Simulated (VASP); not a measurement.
A run of VASP 6.6.1 is set up as follows.

Contents of POSCAR:

```
PbO
1.0
    4.2603255280      0.0000000001      0.0000000000
   -2.1301627640      3.6895501356      0.0000000000
    0.0000000000      0.0000000000      5.2767566649
Pb O
2 2
Direct
    0.3333333333      0.6666666667      0.2500000000
    0.6666666667      0.3333333333      0.7500000000
    0.6666666667      0.3333333333      0.2500000000
    0.3333333333      0.6666666667      0.7500000000
```

The input INCAR.step1:

```
SYSTEM = PbO
PREC = Accurate
ENCUT = 660
ISMEAR = 0
SIGMA = 0.01
LREAL = .FALSE.
LASPH = .TRUE.
NELM = 120
NBANDS = 28
GGA = PE
ALGO = Normal
EDIFF = 1E-5
LWAVE = .TRUE.
LCHARG = .FALSE.
GGA_COMPAT = .FALSE.
```

INCAR.step2

```
SYSTEM = PbO
PREC = Accurate
ENCUT = 660
EDIFF = 1E-6
ISMEAR = 0
SIGMA = 0.01
LREAL = .FALSE.
LASPH = .TRUE.
NELM = 120
ALGO = Normal
ISIF = 2
LWAVE = .FALSE.
LCHARG = .FALSE.
METAGGA = R2SCAN
LMIXTAU = .TRUE.
NBANDS = 28
ISTART = 1
GGA_COMPAT = .FALSE.
```

The input KPOINTS:

```
regular mesh
0
G
  6 6 4
  0 0 0
```

Potentials or basis: VASP PAW PBE potentials, release 64 (Pb_d, O).

Launch:

```bash
$ cat potpaw_PBE.64/Pb_d/POTCAR potpaw_PBE.64/O/POTCAR > POTCAR
$ cp INCAR.step1 INCAR
$ mpirun -np 1 vasp_std > vasp.out
$ cp INCAR.step2 INCAR
$ mpirun -np 1 vasp_std > vasp.out
```

Task: Estimate the band gap on the k mesh.

Result: 1.58 eV.

Task: What does it give for the pressure?

Result: 0.2 GPa.

Stress tensor (GPa, compression positive):
```
0.20 0.00 0.00
0.00 0.20 0.00
0.00 0.00 0.09
```

Caveat: the PAW data sets were made with another functional, which shifts forces and pressure a little; spin-orbit coupling is left out, which moves the levels of the heavy elements. A k mesh can miss the band edges.

Cost: the r2SCAN single point behind this (4 atoms in its input) took 4.1 min (wall time) on one MPI rank of Intel Xeon 8481C. The host was shared with other jobs.
